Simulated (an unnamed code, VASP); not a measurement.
One calculation of NiO, two programs

```
CELL_PARAMETERS angstrom
-2.12286 -2.12286 4.24914
-4.24914 -2.12286 2.12286
-2.12286 -4.24914 2.12286
ATOMIC_POSITIONS crystal
Ni 0.00000 0.00000 0.00000
Ni 0.50000 0.50000 0.50000
O 0.25000 0.25000 0.25000
O 0.75000 0.75000 0.75000
```

Alike in both runs: functional PBE; k mesh 10 × 10 × 10; occupations gaussian, width 0.05 eV; collinear spin; Hubbard terms Ni d U = 6.2 eV.

The unnamed code relaxed the structure, and its values are those at the end. VASP's run is a single point on that final structure, the one shown.

```csv
,VASP,unnamed code
version,VASP 6.6.1,unnamed code
potentials or method,"VASP PAW PBE potentials, release 64 (Ni, O)","scalar-relativistic, plane waves, PAW"
plane-wave cutoff (eV),600,420
valence electrons in the cell,32,48
```

```csv
,VASP,unnamed code,unnamed code less VASP
gap on the k mesh at the Fermi level (eV),3.04,2.77,-0.270
least direct gap on the mesh (eV),3.70,3.53,-0.170
pressure (GPa),-8.2,0.0,+8.23
net moment per atom (μB),0.00,0.00,0.000
size of the moment on the site where the two differ most (μB),1.76,1.69,-0.074
```

Site moments also hang on the region over which each program counts them. The programs project onto different local orbitals, so the same U acts differently, and such runs can settle in different states. VASP's potentials hold 32 valence electrons a cell and the unnamed code's 48, so a difference there can come from the potentials and not from the codes. The unnamed code's warnings: stress scf threshold loose.

How long it took:

|  | unnamed code | VASP |
| --- | --- | --- |
| wall time | 8.2 s | not given |
| run on | 4 threads | 1 core |
| processor | Arm Neoverse V1 | virtual AMD Turin |
| launch command | `dft run input.yaml --threads 4 --pin off --max-ram 10240MiB --backend cpu --events-out ev --progress --plain --runs-dir out` | `mpirun -np 1 vasp_std > vasp.out` |

Each time is that of a single run on a host shared with other jobs, which can slow it. The unnamed code's time covers its whole relaxation, of 2 steps. The unnamed code was a development build.
